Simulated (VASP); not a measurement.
# TaCo (Pm-3m) in VASP: single point with LDA

Aim: the single point of TaCo with LDA.

Everything below comes from runs of VASP 6.6.1. Logs are shortened: lines on timing, memory, paths and dates and some standing lists are left out, and cuts for length are marked.

### 1 The cell of the first run

Symmetry: Pm-3m, No. 221, cubic system. The conventional cell has a = 3.068 Å, b = 3.068 Å, c = 3.068 Å, α = 90.00°, β = 90.00°, γ = 90.00°. Ta (site symmetry m-3m) has 8 Co at 2.66 Å and 6 Ta at 3.07 Å within 3.5 Å. Co (site symmetry m-3m) has 8 Ta at 2.66 Å and 6 Co at 3.07 Å within 3.5 Å.

### 2 Single point, LDA, collinear spin, ferromagnetic start

File INCAR:

```
PREC = Accurate ; ENCUT = 600
EDIFF = 1E-6 ; ISMEAR = -1
SIGMA = 0.05 ; LREAL = False
LASPH = True ; NELM = 200
ALGO = Normal ; ISIF = 2
LWAVE = False ; LCHARG = False
ISPIN = 2 ; MAGMOM = 0 2
LORBIT = 11 ; LMAXMIX = 4
GGA = CA ; NBANDS = 21
GGA_COMPAT = False
```

File KPOINTS:

```
Automatic mesh
0
Gamma
  11 11 11
```

File POSCAR:

```
TaCo
1.0
    3.0683990000      0.0000000000      0.0000000000
    0.0000000000      3.0683990000      0.0000000000
    0.0000000000      0.0000000000      3.0683990000
Ta Co
1 1
Direct
    0.0000000000      0.0000000000      0.0000000000
    0.5000000000      0.5000000000      0.5000000000
```

Potentials or basis: VASP PAW LDA potentials, release 64 (Ta_pv, Co).

Run with:

```bash
$ cat potpaw_LDA.64/Ta_pv/POTCAR potpaw_LDA.64/Co/POTCAR > POTCAR
$ mpirun -np 1 vasp_std > vasp.out
```

OUTCAR:

```text
PREC = Accurate
   ENCUT = 600
   EDIFF = 1E-6
   ISMEAR = -1
   LREAL = False
   LASPH = True
   NELM = 200
   ISIF = 2
   ISPIN = 2
   LORBIT = 11
   GGA = CA

 ion  position               nearest neighbor table
   1  0.000  0.000  0.000-   2 2.66   2 2.66   2 2.66   2 2.66   2 2.66   2 2.66   2 2.66   2 2.66

   2  0.500  0.500  0.500-   1 2.66   1 2.66   1 2.66   1 2.66   1 2.66   1 2.66   1 2.66   1 2.66

  LATTYP: Found a simple cubic cell.
 ALAT       =     3.0683990000

  Lattice vectors:

 A1 = (   3.0683990000,   0.0000000000,   0.0000000000)
 A2 = (   0.0000000000,   3.0683990000,   0.0000000000)
 A3 = (   0.0000000000,   0.0000000000,   3.0683990000)

Analysis of symmetry for initial positions (statically):
=====================================================================
 Subroutine PRICEL returns:
 Original cell was already a primitive cell.

 Routine SETGRP: Setting up the symmetry group for a
 simple cubic supercell.

 Subroutine GETGRP returns: Found 48 space group operations
 (whereof 48 operations were pure point group operations)
 out of a pool of 48 trial point group operations.

The static configuration has the point symmetry O_h .

Analysis of symmetry for dynamics (positions and initial velocities):
=====================================================================
 Subroutine PRICEL returns:
 Original cell was already a primitive cell.

 Routine SETGRP: Setting up the symmetry group for a
 simple cubic supercell.

 Subroutine GETGRP returns: Found 48 space group operations
 (whereof 48 operations were pure point group operations)
 out of a pool of 48 trial point group operations.

The dynamic configuration has the point symmetry O_h .

Analysis of structural, dynamic, and magnetic symmetry:
=====================================================================
 Subroutine PRICEL returns:
 Original cell was already a primitive cell.

 Routine SETGRP: Setting up the symmetry group for a
 simple cubic supercell.

 Subroutine GETGRP returns: Found 48 space group operations
 (whereof 48 operations were pure point group operations)
 out of a pool of 48 trial point group operations.

The overall configuration has the point symmetry O_h .

 Subroutine INISYM returns: Found 48 space group operations
 (whereof 48 operations are pure point group operations),
 and found     1 'primitive' translations

----------------------------------------------------------------------------------------

                                     Primitive cell

  volume of cell :      28.8892

  direct lattice vectors                    reciprocal lattice vectors
     3.068399000  0.000000000  0.000000000     0.325902857  0.000000000  0.000000000
     0.000000000  3.068399000  0.000000000     0.000000000  0.325902857  0.000000000
     0.000000000  0.000000000  3.068399000     0.000000000  0.000000000  0.325902857

  length of vectors
     3.068399000  3.068399000  3.068399000     0.325902857  0.325902857  0.325902857

  position of ions in fractional coordinates (direct lattice)
     0.000000000  0.000000000  0.000000000
     0.500000000  0.500000000  0.500000000

  ion indices of the primitive-cell ions
   primitive index   ion index
                 1           1
                 2           2

----------------------------------------------------------------------------------------

 KPOINTS: Automatic mesh

Automatic generation of k-mesh.
 Grid dimensions read from file:
 generate k-points for:   11   11   11

 Generating k-lattice:

  Cartesian coordinates                     Fractional coordinates (reciprocal lattice)
     0.029627532  0.000000000  0.000000000     0.090909091  0.000000000  0.000000000
     0.000000000  0.029627532  0.000000000     0.000000000  0.090909091  0.000000000
     0.000000000  0.000000000  0.029627532     0.000000000  0.000000000  0.090909091

  Length of vectors
     0.029627532  0.029627532  0.029627532

  Shift w.r.t. Gamma in fractional coordinates (k-lattice)
     0.000000000  0.000000000  0.000000000

 Subroutine IBZKPT returns following result:
 ===========================================

 Found     56 irreducible k-points:

 Following reciprocal coordinates:
            Coordinates               Weight
  0.000000  0.000000  0.000000      1.000000
  0.090909  0.000000  0.000000      6.000000
  0.181818  0.000000  0.000000      6.000000
  0.272727  0.000000  0.000000      6.000000
  0.363636  0.000000  0.000000      6.000000
  0.454545  0.000000  0.000000      6.000000
[... 16 lines left out ...]
  0.181818  0.090909  0.090909     24.000000
  0.272727  0.090909  0.090909     24.000000
 [... further k-points ...]
   k-points           NKPTS =     56   k-points in BZ     NKDIM =     56   number of bands    NBANDS=     21
   number of dos      NEDOS =    301   number of ions     NIONS =      2
   total plane-waves  NPLWV =  21952
   dimension x,y,z NGX =    28 NGY =   28 NGZ =   28
   dimension x,y,z NGXF=    56 NGYF=   56 NGZF=   56
   ions per type =               1   1
   NGX,Y,Z   is equivalent  to a cutoff of  15.17, 15.17, 15.17 a.u.
   NGXF,Y,Z  is equivalent  to a cutoff of  30.34, 30.34, 30.34 a.u.
 SYSTEM =  unknown system
   PREC   = accura    normal or accurate (medium, high low for compatibility)
   ISTART =      0    job   : 0-new  1-cont  2-samecut
   ICHARG =      2    charge: 1-file 2-atom 10-const
   ISPIN  =      2    spin polarized calculation?
   LNONCOLLINEAR =      F non collinear calculations
   LSORBIT =      F    spin-orbit coupling
   LASPH  =      T    aspherical Exc in radial PAW
   ENCUT  =  600.0 eV  44.10 Ry    6.64 a.u.   6.13  6.13  6.13*2*pi/ulx,y,z
   NELM   =    200;   NELMIN=  2; NELMDL= -5     # of ELM steps
   EDIFF  = 0.1E-05   stopping-criterion for ELM
   LREAL  =      F    real-space projection
   EDIFFG = 0.1E-04   stopping-criterion for IOM
   NSW    =      0    number of steps for IOM
   IBRION =     -1    ionic relax: 0-MD 1-quasi-New 2-CG
   NFREE  =      0    steps in history (QN), initial steepest desc. (CG)
   ISIF   =      2    stress and relaxation
   ISYM   =      2    0-nonsym 1-usesym 2-fastsym
   POTIM  = 0.5000    time-step for ionic-motion
   TEBEG  =    0.0;   TEEND  =   0.0 temperature during run
   PSTRESS=    0.0 pullay stress
   NELECT =      20.0000    total number of electrons
   NUPDOWN=      -1.0000    fix difference up-down
   EMIN   =  10.00;   EMAX   =-10.00  energy-range for DOS
   EFERMI =   0.00;   METHOD = LEGACY
   ISMEAR =    -1;   SIGMA  =   0.05  broadening in eV -4-tet -1-fermi 0-gaus
   EFERMI_NEDOS =   21; number of points for ismear=-14 and -15
   IALGO  =     38    algorithm
   IMIX   =      4    mixing-type and parameters
     AMIX     =   0.40;   BMIX     =  1.00
     AMIX_MAG =   1.60;   BMIX_MAG =  1.00
  volume/ion in A,a.u.               =      14.44        97.48
  Fermi-wavevector in a.u.,A,eV,Ry     =   1.448237  2.736771 28.536732  2.097391
  Thomas-Fermi vector in A             =   2.566101
   LORBIT       =     11    0 simple, 1 ext, 2 COOP (PROOUT), +10 PAW based schemes
   GGA     = CA    functional components
   LHFCALC =     F    Hartree Fock is set to
   AEXX    =    0.0000 exact exchange contribution
   IVDW    =     0    specifies the selected vdW correction
   LEPSILON=     F    determine dielectric tensor
   LRPA    =     F    only Hartree local field effects (RPA)
 spin polarized calculation
  energy-cutoff  :      600.00
  volume of cell :       28.89
 maximum number of plane-waves:       979
 NGX is ok and might be reduce to    28

 number of electron      20.0000003 magnetization       0.0045109

 Free energy of the ion-electron system (eV)
  ---------------------------------------------------
  ext. energy  EPLUGINS =         0.00000000
  ---------------------------------------------------
  free energy    TOTEN  =       -21.11978905 eV

  energy without entropy =      -21.09545125  energy(sigma->0) =      -21.10762015

 E-fermi :   7.6850     XC(G=0): -13.1550

 val. band max:        7.6803522700   @ k =   0.2727   0.2727   0.0000
 cond. band min:       7.7096600234   @ k =   0.3636   0.2727   0.1818
 fundamental gap:      0.0293077534
 Fermi energy:         7.6850329854

 spin component 1

 k-point     1 :       0.0000    0.0000    0.0000
  band No.  band energies     occupation
      1     -26.6503      1.00000
      2     -26.6503      1.00000
      3     -26.6503      1.00000
      4      -1.1209      1.00000
      5       3.2116      1.00000
      6       3.2116      1.00000
[... 13 lines left out ...]
     20      25.4564      0.00000
     21      25.4564      0.00000

 k-point     2 :       0.0909    0.0000    0.0000
  band No.  band energies     occupation
      1     -26.6869      1.00000
      2     -26.6477      1.00000
      3     -26.6477      1.00000
      4      -0.9363      1.00000
      5       3.2990      1.00000
      6       3.3254      1.00000
[... 520 lines left out ...]
 k-point    24 :       0.2727    0.0909    0.0909
  band No.  band energies     occupation
      1     -26.9003      1.00000
      2     -26.6642      1.00000
      3     -26.6618      1.00000
      4       0.7066      1.00000
      5       4.1060      1.00000
      6       4.1061      1.00000
[... 13 lines left out ...]
     20      25.0852      0.00000
     21      26.5992      0.00000

 [... further k-points ...]

 spin component 2

 k-point     1 :       0.0000    0.0000    0.0000
  band No.  band energies     occupation
      1     -26.6502      1.00000
      2     -26.6502      1.00000
      3     -26.6502      1.00000
      4      -1.1205      1.00000
      5       3.2133      1.00000
      6       3.2133      1.00000
[... 13 lines left out ...]
     20      25.4577      0.00000
     21      25.4577      0.00000

 k-point     2 :       0.0909    0.0000    0.0000
  band No.  band energies     occupation
      1     -26.6867      1.00000
      2     -26.6475      1.00000
      3     -26.6475      1.00000
      4      -0.9359      1.00000
      5       3.3007      1.00000
      6       3.3271      1.00000
[... 520 lines left out ...]
 k-point    24 :       0.2727    0.0909    0.0909
  band No.  band energies     occupation
      1     -26.9001      1.00000
      2     -26.6640      1.00000
      3     -26.6616      1.00000
      4       0.7071      1.00000
      5       4.1080      1.00000
      6       4.1080      1.00000
[... 13 lines left out ...]
     20      25.0860      0.00000
     21      26.5996      0.00000

 [... further k-points ...]
[... 5 lines left out ...]
  --------------------------------------------------------------------------------------
  -------------------------------------------------------------------------------------
  Total       -2.8882502     -2.8882502     -2.8882502     -0.0000000      0.0000000     -0.0000000
  in kB     -160.1805944   -160.1805944   -160.1805944     -0.0000000      0.0000000     -0.0000000
  external PRESSURE =    -160.1805944 kB  Pullay stress =       0.0000000 kB

 VOLUME and BASIS-vectors are now :
 -----------------------------------------------------------------------------
  energy-cutoff  :      600.00
  volume of cell :       28.89
      direct lattice vectors                 reciprocal lattice vectors
     3.068399000  0.000000000  0.000000000     0.325902857  0.000000000  0.000000000
     0.000000000  3.068399000  0.000000000     0.000000000  0.325902857  0.000000000
     0.000000000  0.000000000  3.068399000     0.000000000  0.000000000  0.325902857

 POSITION                                       TOTAL-FORCE (eV/Angst)
 -----------------------------------------------------------------------------------
      0.00000      0.00000      0.00000         0.000000      0.000000      0.000000
      1.53420      1.53420      1.53420         0.000000      0.000000      0.000000
 -----------------------------------------------------------------------------------
    total drift:                                0.000000      0.000000      0.000000

  FREE ENERGIE OF THE ION-ELECTRON SYSTEM (eV)
  ---------------------------------------------------
  free  energy   TOTEN  =       -21.1197890486 eV

  energy  without entropy=      -21.0954512494  energy(sigma->0) =      -21.10762015

 total charge

# of ion       s       p       d       tot
------------------------------------------
    1        0.375   6.187   2.267   8.829
    2        0.526   0.478   7.391   8.395
--------------------------------------------------
tot          0.901   6.665   9.658  17.224

 magnetization (x)

# of ion       s       p       d       tot
------------------------------------------
    1        0.000  -0.000   0.000   0.000
    2        0.000   0.000   0.004   0.004
--------------------------------------------------
tot          0.000   0.000   0.004   0.004
```

Run time: 2.7 min. Hardware: 1 thread of Intel Xeon 8481C, shared host; peak memory 0.2 GiB.

What came out:

```yaml
Free_energy: -21.1198 eV
Pressure: -16.0 GPa
Band_gap_on_the_k_mesh: zero (filled and empty bands overlap)
Net_moment: 0.00 μB per cell
Valence_electrons_inside_the_program's_atomic_spheres: Ta 8.83; Co 8.39
```

Caveat: the cell stands under tension; the moments typed at the start vanished in this run; spin-orbit coupling is left out, which moves the levels of the heavy elements.

The gap in the log of VASP goes by the Fermi energy; the results here count the filled bands.